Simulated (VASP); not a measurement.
LaPb3:

```xyz
4
Lattice="4.8930 0.0000 0.0000 0.0000 4.8930 0.0000 0.0000 0.0000 4.8930" Properties=species:S:1:pos:R:3 pbc="T T T"
La    0.0000    0.0000    0.0000
Pb    0.0000    2.4465    2.4465
Pb    2.4465    0.0000    2.4465
Pb    2.4465    2.4465    0.0000
```

- Program: VASP 6.6.1
- Task: relaxation of cell and atoms
- Functional: LDA
- Potentials or basis: VASP PAW LDA potentials, release 64 (La, Pb_d)
- Cutoff: 500 eV
- k mesh: 5 × 5 × 5
- Occupations: fermi-dirac, width 0.15 eV
- Spin: no spin polarisation

At the start: pressure -1.9 GPa; volume 29.29 Å³/atom.

Question: How do energy, volume and symmetry change on relaxing?

Answer: Over 3 steps the energy falls by 6.3 meV/atom and the volume is 28.28 Å³/atom (-3.5 %); space group Pm-3m (No. 221, to 0.1 Å) before and after.

The path:
```
step  energy change (eV)  largest force (eV/Å)  pressure (GPa)  volume (Å³)
   1              0.0000                0.0000           -1.94       117.15
   2             -0.0193                0.0000            1.05       111.23
   3             -0.0254                0.0000           -0.01       113.10
```

Final structure:
```
La Pb
1.0
     4.83604    0.00000    0.00000
     0.00000    4.83604    0.00000
     0.00000    0.00000    4.83604
La Pb
1 3
Direct
  0.00000 0.00000 0.00000
  0.00000 0.50000 0.50000
  0.50000 0.00000 0.50000
  0.50000 0.50000 0.00000
```

Time and hardware: the LDA cell relaxation behind this (4 atoms in its input) took 76 s of wall time on one MPI rank of Intel Xeon 8481C. Launch command: `mpirun -np 1 vasp_std > vasp.out`. The host was shared with other jobs, which can slow a run.
